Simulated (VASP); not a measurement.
# PbSe (F-43m) in VASP: a series of runs, part 2 of 2

VASP 6.6.1. Earlier steps stand in the parts before.

**3. Single point, r2SCANh**

Contents of POSCAR:

```
PbSe
1.0
    0.0000000000      3.4232041378      3.4232041378
    3.4232041378      0.0000000000      3.4232041378
    3.4232041378      3.4232041378      0.0000000000
Pb Se
1 1
Direct
    0.0000000000      0.0000000000      0.0000000000
    0.2500000000      0.2500000000      0.2500000000
```

Contents of INCAR.step1:

```
SYSTEM = PbSe
ALGO = Normal
EDIFF = 1E-5
ENCUT = 520
GGA = PE
ISIF = 2
ISMEAR = 0
LASPH = .TRUE.
LCHARG = .FALSE.
LREAL = .FALSE.
LWAVE = .TRUE.
NBANDS = 17
NELM = 60
PREC = Accurate
SIGMA = 0.01
```

Contents of INCAR.step2:

```
SYSTEM = PbSe
AEXX = 0.1
ALGO = Normal
EDIFF = 1E-6
ENCUT = 520
ISIF = 2
ISMEAR = 0
ISTART = 1
LASPH = .TRUE.
LCHARG = .FALSE.
LHFCALC = .TRUE.
LMIXTAU = .TRUE.
LREAL = .FALSE.
LWAVE = .FALSE.
METAGGA = R2SCAN
NBANDS = 17
NELM = 60
PREC = Accurate
PRECFOCK = Normal
SIGMA = 0.01
```

Contents of KPOINTS:

```
k-points
0
G
  4 4 4
  0 0 0
```

Potentials or basis: VASP PAW PBE potentials, release 64 (Pb_d, Se).

Run with:

```bash
$ cat potpaw_PBE.64/Pb_d/POTCAR potpaw_PBE.64/Se/POTCAR > POTCAR
$ cp INCAR.step1 INCAR
$ mpirun -np 1 vasp_std > vasp.out
$ cp INCAR.step2 INCAR
$ mpirun -np 1 vasp_std > vasp.out
```

OUTCAR:

```text
SYSTEM = PbSe
   AEXX = 0.1
   EDIFF = 1E-6
   ENCUT = 520
   ISIF = 2
   ISMEAR = 0
   ISTART = 1
   LASPH = .TRUE.
   LHFCALC = .TRUE.
   LREAL = .FALSE.
   METAGGA = R2SCAN
   NELM = 60
   PREC = Accurate
   PRECFOCK = Normal

 ion  position               nearest neighbor table
   1  0.000  0.000  0.000-   2 2.96   2 2.96   2 2.96   2 2.96
   2  0.250  0.250  0.250-   1 2.96   1 2.96   1 2.96   1 2.96

  LATTYP: Found a face centered cubic cell.
 ALAT       =     6.8464082756

  Lattice vectors:

 A1 = (   0.0000000000,   3.4232041378,   3.4232041378)
 A2 = (   3.4232041378,   0.0000000000,   3.4232041378)
 A3 = (   3.4232041378,   3.4232041378,   0.0000000000)

Analysis of symmetry for initial positions (statically):
=====================================================================
 Subroutine PRICEL returns:
 Original cell was already a primitive cell.

 Routine SETGRP: Setting up the symmetry group for a
 face centered cubic supercell.

 Subroutine GETGRP returns: Found 24 space group operations
 (whereof 24 operations were pure point group operations)
 out of a pool of 48 trial point group operations.

The static configuration has the point symmetry T_d .

Analysis of symmetry for dynamics (positions and initial velocities):
=====================================================================
 Subroutine PRICEL returns:
 Original cell was already a primitive cell.

 Routine SETGRP: Setting up the symmetry group for a
 face centered cubic supercell.

 Subroutine GETGRP returns: Found 24 space group operations
 (whereof 24 operations were pure point group operations)
 out of a pool of 48 trial point group operations.
[... 103 lines left out ...]
     AMIX     =   0.40;   BMIX     =  1.00
     AMIX_MAG =   1.60;   BMIX_MAG =  1.00
  volume/ion in A,a.u.               =      40.11       270.70
  Fermi-wavevector in a.u.,A,eV,Ry     =   1.030328  1.947037 14.443606  1.061575
  Thomas-Fermi vector in A             =   2.164420
   LORBIT       =      0    0 simple, 1 ext, 2 COOP (PROOUT), +10 PAW based schemes
   METAGGA = R2SCAN    functional components
   LHFCALC =     T    Hartree Fock is set to
   PRECFOCK=normal    Normal, Fast or Accurate (Low or Medium for compatibility)
   ENCUT4O =  -1.0   cutoff for four orbital integrals eV
   NKREDX  =     1    reduce k-point grid by
   NKREDY  =     1    reduce k-point grid by
   NKREDZ  =     1    reduce k-point grid by
   AEXX    =    0.1000 exact exchange contribution
   HFSCREEN=    0.0000 screening length (either q_TF or 0.3 A-1)
   HFSCREENC=   0.0000 screening length for correlation (either q_TF or 0.3 A-1)
   ENCUTFOCK=  -1.0 apply spherical cutoff to Coloumb kernel
   IVDW    =     0    specifies the selected vdW correction
   LEPSILON=     F    determine dielectric tensor
   LRPA    =     F    only Hartree local field effects (RPA)
 non-spin polarized calculation
 Gauss-broadening in eV      SIGMA  =   0.01
  energy-cutoff  :      520.00
  volume of cell :       80.23
 maximum number of plane-waves:      2200
  NGX = 28; NGY = 28; NGZ = 28

 number of electron      20.0000005 magnetization

 Free energy of the ion-electron system (eV)
  ---------------------------------------------------
  ext. energy  EPLUGINS =         0.00000000
  ---------------------------------------------------
  free energy    TOTEN  =       -66.28639429 eV

  energy without entropy =      -66.28639429  energy(sigma->0) =      -66.28639429

 E-fermi :   1.9663     XC(G=0):  -7.5414

 val. band max:        1.9183853654   @ k =  -0.2500   0.5000   0.2500
 cond. band min:       3.1177208338   @ k =   0.5000   0.5000   0.0000
 fundamental gap:      1.1993354685
 Fermi energy:         1.9663455535

 k-point     1 :       0.0000    0.0000    0.0000
  band No.  band energies     occupation
      1     -16.1473      2.00000
      2     -16.1473      2.00000
      3     -16.1473      2.00000
      4     -16.1087      2.00000
      5     -16.1087      2.00000
      6     -11.8999      2.00000
[... 137 lines left out ...]
      4     -16.1117      2.00000
      5     -16.1057      2.00000
      6     -10.9948      2.00000
[... 9 lines left out ...]
     16      12.1443      0.00000
     17      12.2943      0.00000

------------------------ aborting loop because EDIFF is reached ----------------------------------------

  FORCE on cell =-STRESS in cart. coord.  units (eV):
  Direction    XX          YY          ZZ          XY          YZ          ZX
  --------------------------------------------------------------------------------------
  -------------------------------------------------------------------------------------
  Total       -0.1144362     -0.1144362     -0.1144362      0.0000000     -0.0000000      0.0000000
  in kB       -2.2853128     -2.2853128     -2.2853128      0.0000000     -0.0000000      0.0000000
  external PRESSURE =      -2.2853128 kB  Pullay stress =       0.0000000 kB

 VOLUME and BASIS-vectors are now :
 -----------------------------------------------------------------------------
  energy-cutoff  :      520.00
  volume of cell :       80.23
      direct lattice vectors                 reciprocal lattice vectors
     0.000000000  3.423204138  3.423204138    -0.146061988  0.146061988  0.146061988
     3.423204138  0.000000000  3.423204138     0.146061988 -0.146061988  0.146061988
     3.423204138  3.423204138  0.000000000     0.146061988  0.146061988 -0.146061988

 POSITION                                       TOTAL-FORCE (eV/Angst)
 -----------------------------------------------------------------------------------
      0.00000      0.00000      0.00000        -0.000000     -0.000000     -0.000000
      1.71160      1.71160      1.71160         0.000000      0.000000      0.000000
 -----------------------------------------------------------------------------------
    total drift:                               -0.000007     -0.000027     -0.000016

  FREE ENERGIE OF THE ION-ELECTRON SYSTEM (eV)
  ---------------------------------------------------
  free  energy   TOTEN  =       -66.2863942923 eV

  energy  without entropy=      -66.2863942923  energy(sigma->0) =      -66.28639429
```

OSZICAR.step1:

```text
N       E                     dE             d eps       ncg     rms          rms(c)
DAV:   1     0.159308878390E+03    0.15931E+03   -0.90193E+03   272   0.110E+03
DAV:   2     0.546047507158E+01   -0.15385E+03   -0.14925E+03   281   0.282E+02
DAV:   3    -0.795296471691E+01   -0.13413E+02   -0.13347E+02   347   0.929E+01
DAV:   4    -0.827768381264E+01   -0.32472E+00   -0.32455E+00   341   0.174E+01
DAV:   5    -0.828841538209E+01   -0.10732E-01   -0.10731E-01   385   0.308E+00    0.304E+00
DAV:   6    -0.784021908434E+01    0.44820E+00   -0.12345E+00   401   0.643E+00    0.173E+00
DAV:   7    -0.783476031146E+01    0.54588E-02   -0.15592E-01   299   0.170E+00    0.895E-01
DAV:   8    -0.783995027612E+01   -0.51900E-02   -0.16844E-02   293   0.139E+00    0.127E-01
DAV:   9    -0.784025694556E+01   -0.30667E-03   -0.47199E-03   385   0.531E-01    0.105E-01
DAV:  10    -0.784064016922E+01   -0.38322E-03   -0.59105E-04   275   0.177E-01    0.354E-02
DAV:  11    -0.784074852816E+01   -0.10836E-03   -0.21935E-04   327   0.109E-01    0.187E-02
DAV:  12    -0.784076365950E+01   -0.15131E-04   -0.34828E-05   296   0.494E-02    0.528E-03
DAV:  13    -0.784076488211E+01   -0.12226E-05   -0.16298E-06   245   0.126E-02
   1 F= -.78407649E+01 E0= -.78407649E+01  d E =-.280520E-14
```

Run time: 13 min. Hardware: 1 thread of Intel Xeon Platinum 8259CL at 2.50GHz (Skylake/Cascade Lake), shared host; peak memory 0.24 GiB.

What came out:

- Free energy: -66.2864 eV
- Pressure: -0.2 GPa
- Band gap on the k mesh: 1.20 eV (least direct gap 1.78 eV)

Levels at points of the mesh, in eV from the valence-band top:
```csv
k point,band 7,band 8,band 9,band 10,band 11,band 12,band 13,band 14
"(0.00, 0.00, 0.00)",-6.65,-1.85,-1.85,-1.85,2.80,2.80,2.80,5.30
"(0.50, 0.00, 0.00)",-8.38,-2.40,-2.40,-2.11,3.60,3.60,4.39,7.18
"(0.50, 0.50, 0.00)",-8.77,-3.14,-3.14,-0.58,1.20,5.75,5.75,6.70
```

Caveat: the structure was generated, so it needn't be the stable form of PbSe; the PAW data sets were made with another functional, which shifts forces and pressure a little; spin-orbit coupling is left out, which moves the levels of the heavy elements.

**4. Single point, HF**

POSCAR is that of step 3.

Contents of INCAR.step1:

```
  ALGO = Normal
  EDIFF = 1E-5
  ENCUT = 520
  GGA = PE
  ISIF = 2
  ISMEAR = 0
  LASPH = True
  LCHARG = False
  LREAL = False
  LWAVE = True
  NBANDS = 17
  NELM = 60
  PREC = Accurate
  SIGMA = 0.01
```

Contents of INCAR.step2:

```
  AEXX = 1.0
  AGGAC = 0.0
  ALDAC = 0.0
  ALGO = Normal
  EDIFF = 1E-6
  ENCUT = 520
  GGA = PE
  ISIF = 2
  ISMEAR = 0
  ISTART = 1
  LASPH = True
  LCHARG = False
  LHFCALC = True
  LREAL = False
  LWAVE = False
  NBANDS = 17
  NELM = 60
  PREC = Accurate
  PRECFOCK = Normal
  SIGMA = 0.01
```

Contents of KPOINTS:

```
k-points
0
Gamma
  4 4 4
```

Run with:

```bash
$ cat potpaw_PBE.64/Pb_d/POTCAR potpaw_PBE.64/Se/POTCAR > POTCAR
$ cp INCAR.step1 INCAR
$ mpirun -np 1 vasp_std > vasp.out
$ cp INCAR.step2 INCAR
$ mpirun -np 1 vasp_std > vasp.out
```

It took 20 min on 1 thread of Intel Xeon Platinum 8259CL at 2.50GHz (Skylake/Cascade Lake), shared host; peak memory 0.22 GiB.

It converged, with:

```yaml
Free_energy: -16.5719 eV
Pressure: 3.0 GPa
Band_gap_on_the_k_mesh: 5.49 eV (least direct gap 6.25 eV)
```

Levels at points of the mesh, in eV from the valence-band top:
```
           k point  band 8  band 9  band 10  band 11  band 12  band 13
(0.00, 0.00, 0.00)   -2.76   -2.76    -2.76     7.48     7.48     7.48
(0.50, 0.00, 0.00)   -3.44   -3.44    -2.50     8.35     8.35     9.24
(0.50, 0.50, 0.00)   -4.36   -4.36    -0.76     5.49    11.15    11.15
```

Caveat: the cell stands under pressure; the structure was generated, so it needn't be the stable form of PbSe; the PAW data sets were made with another functional, which shifts forces and pressure a little; spin-orbit coupling is left out, which moves the levels of the heavy elements.

**5. Single point, HSE06, non-collinear spin, zero start, spin-orbit coupling**

POSCAR is that of step 4.

Contents of INCAR.step1:

```
SYSTEM = PbSe
ALGO = Normal ; EDIFF = 1E-5
ENCUT = 520 ; GGA = PE
GGA_COMPAT = .False. ; ISIF = 2
ISMEAR = -1 ; KPAR = 2
LASPH = .True. ; LCHARG = .False.
LNONCOLLINEAR = .True. ; LORBIT = 11
LORBMOM = .True. ; LREAL = .False.
LSORBIT = .True. ; LWAVE = .True.
MAGMOM = 0 0 0 0 0 0 ; NBANDS = 32
NELM = 150 ; PREC = Accurate
SIGMA = 0.02
```

Contents of INCAR.step2:

```
SYSTEM = PbSe
ALGO = Normal ; EDIFF = 1E-6
ENCUT = 520 ; GGA = PE
GGA_COMPAT = .False. ; HFSCREEN = 0.2079
ISIF = 2 ; ISMEAR = -1
ISTART = 1 ; KPAR = 2
LASPH = .True. ; LCHARG = .False.
LHFCALC = .True. ; LNONCOLLINEAR = .True.
LORBIT = 11 ; LORBMOM = .True.
LREAL = .False. ; LSORBIT = .True.
LWAVE = .False. ; MAGMOM = 0 0 0 0 0 0
NBANDS = 32 ; NELM = 150
PREC = Accurate ; PRECFOCK = Normal
SIGMA = 0.02
```

Contents of KPOINTS:

```
k-points
0
Gamma
  4 4 4
  0 0 0
```

Run with:

```bash
$ cat potpaw_PBE.64/Pb_d/POTCAR potpaw_PBE.64/Se/POTCAR > POTCAR
$ cp INCAR.step1 INCAR
$ mpirun -np 2 vasp_ncl > vasp.out
$ cp INCAR.step2 INCAR
$ mpirun -np 2 vasp_ncl > vasp.out
```

Wall time 21 min (2 MPI ranks of Intel Xeon 6975P-C (Granite Rapids), shared host); peak memory 0.53 GiB.

Results (log left out):

- Free energy: -9.7194 eV
- Pressure: 0.0 GPa
- Net moment: 0.00 μB per cell
- Valence electrons inside the program's atomic spheres: Pb 11.88; Se 3.86

Moments on the atoms (μB; x, y, z):
```
Pb  0.00 0.00 0.00
Se  0.00 0.00 0.00
```

Caveat: the k points lie up to 0.40 Å⁻¹ apart; the structure was generated, so it needn't be the stable form of PbSe; the PAW data sets were made with another functional, which shifts forces and pressure a little.

**6. Overview**

| level | spin | smearing | share of exact exchange | screening parameter | gap on the mesh (eV) | pressure (GPa) |
| --- | --- | --- | --- | --- | --- | --- |
| PBE0 | off | gaussian 0.01 eV | 0.25 | - | 1.73 | 0.0 |
| r2SCANh | off | gaussian 0.01 eV | 0.1 | - | 1.20 | -0.2 |
| HF | off | gaussian 0.01 eV | 1 | - | 5.49 | 3.0 |
| HSE06 | non-collinear, zero start, SOC | fermi-dirac 0.02 eV | 0.25 | 0.2079 1/Å | - | 0.0 |

Alike in all rows: task single point; potentials or basis VASP PAW PBE potentials, release 64 (Pb_d, Se); cell as given; k mesh 4 × 4 × 4; cutoff (eV) 520.

Caveats: some runs use coarse meshes; the structure was generated, so it needn't be the stable form of PbSe; the PAW data sets were made with another functional, which shifts forces and pressure a little; spin-orbit coupling is left out, which moves the levels of the heavy elements (at least some runs); the cell stands under pressure (at least some runs).

Total energies depend on the potentials used, so only differences within one code and one set of settings carry meaning.
